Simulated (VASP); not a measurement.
Write the native input for VASP 6.6.1 that does the following.

| Item | Value |
| --- | --- |
| Task | single point |
| Functional | PBE |
| Dispersion | D3(BJ) |
| Potentials or basis | VASP PAW PBE potentials, release 64 (Cl) |
| Cutoff | 520 eV |
| k mesh | 1 × 1 × 1 |
| Occupations | fermi-dirac, width 0.05 eV |
| Spin | no spin polarisation |
| Dipole correction | no |
| Further INCAR settings | LREAL = Auto; ALGO = Normal; EDIFF = 1e-07; NBANDS = 86 |

The structure of Cl lies in POSCAR:

```
Cl
1.0
    9.9159620000      0.0000000000      0.0000000000
    0.0000000000      9.9159620000      0.0000000000
    0.0000000000      0.0000000000      9.9159620000
Cl
20
Direct
    0.7098756530      0.0355789988      0.5272105722
    0.8885068337      0.0640785029      0.6475518966
    0.5351573554      0.6953939517      0.2512514671
    0.6905431868      0.5588867727      0.1983972912
    0.3039543717      0.3416209138      0.3957457683
    0.2605193525      0.4685778344      0.2520784166
    0.4906735221      0.8857940359      0.9101285382
    0.5301452345      1.0166940938      0.7561444870
    0.2144017898      0.5447782071      0.8711106396
    0.1222775965      0.6382134179      1.0402117313
    0.3722382155      0.4701813097      0.6866908122
    0.5131725999      0.3511308333      0.7759912755
    0.8563969890      0.8850881034      0.1427294699
    0.8404630837      0.9969884919     -0.0415995947
    0.3953322935     -0.0435560362      0.3446059999
    0.3084622551      0.0394918819      0.1761705017
    0.6461702858      0.3994771259      0.4802963142
    0.8216953635      0.3272803990      0.4032992462
    0.9834850113      0.6957065789      0.5847743265
    1.1474126262      0.7444159225      0.4878094531
```

One way to write it, as run:

INCAR

```
ALGO = Normal ; EDIFF = 1E-7
ENCUT = 520 ; GGA = PE
ISIF = 2 ; ISMEAR = -1
IVDW = 12 ; LASPH = True
LCHARG = False ; LREAL = Auto
LWAVE = False ; NBANDS = 86
NELM = 60 ; PREC = Accurate
SIGMA = 0.05
```

KPOINTS

```
k-points
0
Gamma
  1 1 1
```

Potentials or basis: VASP PAW PBE potentials, release 64 (Cl).

Launch:

```sh
$ cat potpaw_PBE.64/Cl/POTCAR > POTCAR
$ mpirun -np 1 vasp_gam > vasp.out
```

It gave:

```yaml
Pressure: -0.6 GPa
Largest_force: 2.028 eV/Å
Band_gap_on_the_k_mesh: 1.09 eV
Dispersion_energy_per_atom: -0.083 eV
```

Caveat: the k points lie up to 0.63 Å⁻¹ apart.

It took 2.1 min on 1 thread of Intel(R) Xeon(R) Platinum 8488C (Sapphire Rapids) (shared host), peak memory 0.81 GiB.
